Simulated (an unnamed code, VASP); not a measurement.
MoSeS in VASP and in the unnamed code

The input INCAR:

```
SYSTEM = MoSeS
PREC = Accurate
ENCUT = 400
EDIFF = 1E-6
ISMEAR = 0
SIGMA = 0.04
LREAL = .False.
LASPH = .True.
NELM = 120
ALGO = Normal
ISIF = 2
LWAVE = .False.
LCHARG = .True.
LDIPOL = .True.
IDIPOL = 3
DIPOL = 0.5 0.5 0.356
GGA = PS
LELF = .True.
LVHAR = .True.
LVACPOTAV = .True.
NBANDS = 20
GGA_COMPAT = .False.
NELMDL = -8
```

File KPOINTS:

```
Automatic mesh
0
Gamma
  12 12 1
  0 0 0
```

POSCAR

```
MoSeS
1.0
    3.2407487597      0.0000000000      0.0000000000
   -1.6203743799      2.8065707532      0.0000000000
    0.0000000000      0.0000000000     26.4000000000
S Mo Se
1 1 1
Direct
    0.6666666667      0.3333333333      0.2963096682
    0.3333333333      0.6666666667      0.3535750810
    0.6666666667      0.3333333333      0.4173256915
```

Input for the unnamed code:

```yaml
crystal:
  lattice:
    - [3.2407487597, 0.0, 0.0]
    - [-1.6203743799, 2.8065707532, 0.0]
    - [0.0, 0.0, 26.4]
  atoms:
    - { symbol: S, position: [0.6666666667, 0.3333333333, 0.2963096682] }
    - { symbol: Mo, position: [0.3333333333, 0.6666666667, 0.353575081] }
    - { symbol: Se, position: [0.6666666667, 0.3333333333, 0.4173256915] }
basis:
  ecutwfc: 420
kpoints:
  mp_grid: { grid: [12, 12, 1] }
hamiltonian:
  xc: pbesol
  pseudopotentials: { kind: paw, paw: { folder: soft_1 } }
scf:
  occupations: { method: gaussian, width: 0.04 }
  n_extra_bands: 7
  max_iter: 160
output:
  forces: true
  eigenvalues: true
  write_density: true
  write_potential: true
  elf: true
  volumetric_format: npy
efield:
  axis: 3
  dipole_correction: true
```

Alike in both runs: task single point; functional PBEsol; k mesh 12 × 12 × 1; occupations gaussian, width 0.04 eV; no spin polarisation.

|  | VASP | unnamed code |
| --- | --- | --- |
| version | VASP 6.6.1 | unnamed code |
| potentials or method | VASP PAW PBE potentials, release 64 (S, Mo_sv, Se) | scalar-relativistic, plane waves, PAW |
| plane-wave cutoff (eV) | 400 | 420 |
| valence electrons in the cell | 26 | 36 |

The unnamed code gave:

```
gap on the k mesh at the Fermi level (eV) : 1.50
least direct gap on the mesh (eV)         : 1.57
rms of the force components (eV/Å)        : 0.004
```

**Question.** Which values does VASP return?

**Answer.** gap on the k mesh at the Fermi level (eV): 1.51; least direct gap on the mesh (eV): 1.57; rms of the force components (eV/Å): 0.025.

VASP's potentials were made for PBE, not for PBEsol, and the unnamed code warns of the same on its side. Atom by atom the forces differ by 0.021 eV/Å (rms over components). VASP's potentials hold 26 valence electrons a cell and the unnamed code's 36, so a difference there can come from the potentials and not from the codes. The unnamed code's warnings: xc potential rough in thin density.

Run times:

|  | VASP | unnamed code |
| --- | --- | --- |
| wall time | not given | 6.1 s |
| run on | 1 core | 2 threads |
| processor | Intel Xeon 8259CL | Arm Neoverse V2 |
| launch command | `mpirun -np 1 vasp_std > vasp.out` | `dft run input.yaml --threads 2 --pin off --max-ram 5120MiB --backend cpu --events-out ev --progress --plain --runs-dir out` |

Each run was timed once on a host shared with other jobs, which can slow it. A run may also have computed things that aren't shown. The unnamed code was a development build.
